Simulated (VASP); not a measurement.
The system is Zr2N.

```
Zr N
1.0
     5.41300    0.00000    0.00000
     0.00000    5.41300    0.00000
     0.00000    0.00000    3.30779
Zr N
4 2
Cartesian
  1.6029 1.6029 0.0000
  3.8101 3.8101 0.0000
  4.3094 1.1036 1.6539
  1.1036 4.3094 1.6539
  0.0000 0.0000 0.0000
  2.7065 2.7065 1.6539
```

| Property | Result |
| --- | --- |
| Program | VASP 6.6.1 |
| Task | relaxation of cell and atoms |
| Functional | PBEsol |
| Potentials or basis | VASP PAW PBE potentials, release 64 (Zr_sv, N) |
| Cutoff | 600 eV |
| k mesh | 2 × 2 × 4 |
| Occupations | gaussian, width 0.1 eV |
| Spin | no spin polarisation |

At the start: pressure -5.2 GPa; volume 16.15 Å³/atom.

Question: How do energy, volume and symmetry change on relaxing?

Answer: Over 8 steps the energy falls by 9.2 meV/atom and the volume is 15.68 Å³/atom (-2.9 %); space group P4_2/mnm (No. 136, to 0.1 Å) before and after.

Step by step:
| step | energy change (eV) | largest force (eV/Å) | pressure (GPa) | volume (Å³) |
| --- | --- | --- | --- | --- |
| 1 | 0.0000 | 0.1966 | -5.23 | 96.92 |
| 2 | 0.0779 | 0.2494 | 9.89 | 89.71 |
| 3 | -0.0492 | 0.2104 | 0.08 | 94.10 |
| 4 | -0.0492 | 0.2109 | 0.20 | 94.05 |
| 5 | -0.0544 | 0.0649 | 0.10 | 94.03 |
| 6 | -0.0549 | 0.0041 | 0.07 | 94.02 |
| 7 | -0.0549 | 0.0007 | -0.12 | 94.12 |
| 8 | -0.0549 | 0.0013 | -0.04 | 94.08 |

Final structure:
```
Zr N
1.0
     5.35626    0.00000    0.00000
     0.00000    5.35626    0.00000
     0.00000    0.00000    3.27918
Zr N
4 2
Cartesian
  1.5742 1.5742 0.0000
  3.7820 3.7820 0.0000
  4.2524 1.1039 1.6396
  1.1039 4.2524 1.6396
  0.0000 0.0000 0.0000
  2.6781 2.6781 1.6396
```

Caveat: the k points lie up to 0.59 Å⁻¹ apart in the final cell, too coarse for converged energies and pressures of a metal; the PAW data sets were made with another functional, which shifts forces and pressure a little.

Time and hardware: the PBEsol cell relaxation behind this (6 atoms in its input) took 2 min on one MPI rank of AMD EPYC 9R45 (Zen 5). The command was `mpirun -np 1 vasp_std > vasp.out`. The host was shared, so the time is rough.
